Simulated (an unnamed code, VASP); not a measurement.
LiTa4O in VASP and in the unnamed code

```
Li Ta O
1.0
     0.00000    3.61195    3.61195
     3.61195    0.00000    3.61195
     3.61195    3.61195    0.00000
Li Ta O
1 4 1
Cartesian
  0.0000 0.0000 0.0000
  2.7136 4.5103 4.5103
  2.7136 2.7136 2.7136
  4.5103 2.7136 4.5103
  4.5103 4.5103 2.7136
  5.4179 5.4179 5.4179
```

Change from the starting cell: species swapped into the CeYAl4 type (F-43m, No. 216).

Alike in both runs: task relaxation of cell and atoms; functional PBE; k mesh 4 × 4 × 4; occupations gaussian, width 0.1 eV; no spin polarisation.

```csv
,VASP,unnamed code
version,VASP 6.6.1,unnamed code
potentials or method,"VASP PAW PBE potentials, release 64 (Li_sv, Ta_pv, O), cutoff 600 eV","scalar-relativistic, plane waves, PAW"
valence electrons in the cell,53,61
```

VASP gave:

- gap on the k mesh at the Fermi level, each at its own relaxed structure (eV): none
- relaxed volume (Å³/atom): 19.11
- relaxed length of the cell vector where the two differ most in proportion (Å): 5.454

Question: What did the unnamed code give for the same quantities?

Answer: gap on the k mesh at the Fermi level, each at its own relaxed structure (eV): none; relaxed volume (Å³/atom): 19.07; relaxed length of the cell vector where the two differ most in proportion (Å): 5.450.

A gap of «none» marks a metal or a gap that the smearing closes. VASP's potentials hold 53 valence electrons a cell and the unnamed code's 61, so a difference there can come from the potentials and not from the codes.

The k mesh is coarse, so the values compare programs but aren't converged. Neither program's run includes spin-orbit coupling. Noted on VASP's run: the cutoff is under 1.25 times that of the potentials, so the pressure is a little rough; the volume moved by over 15 %.

How long it took:

- unnamed code: 23 s of wall time on 1 thread of an Arm Neoverse V2, started by `dft run input.yaml --threads 1 --pin off --max-ram 2560MiB --backend cpu --events-out ev --progress --plain --runs-dir out`.

Each time is that of a single run on a host shared with other jobs, which can slow it. The unnamed code's time covers its whole relaxation, of 8 steps. The unnamed code was a development build. These times show the scale of the cost.
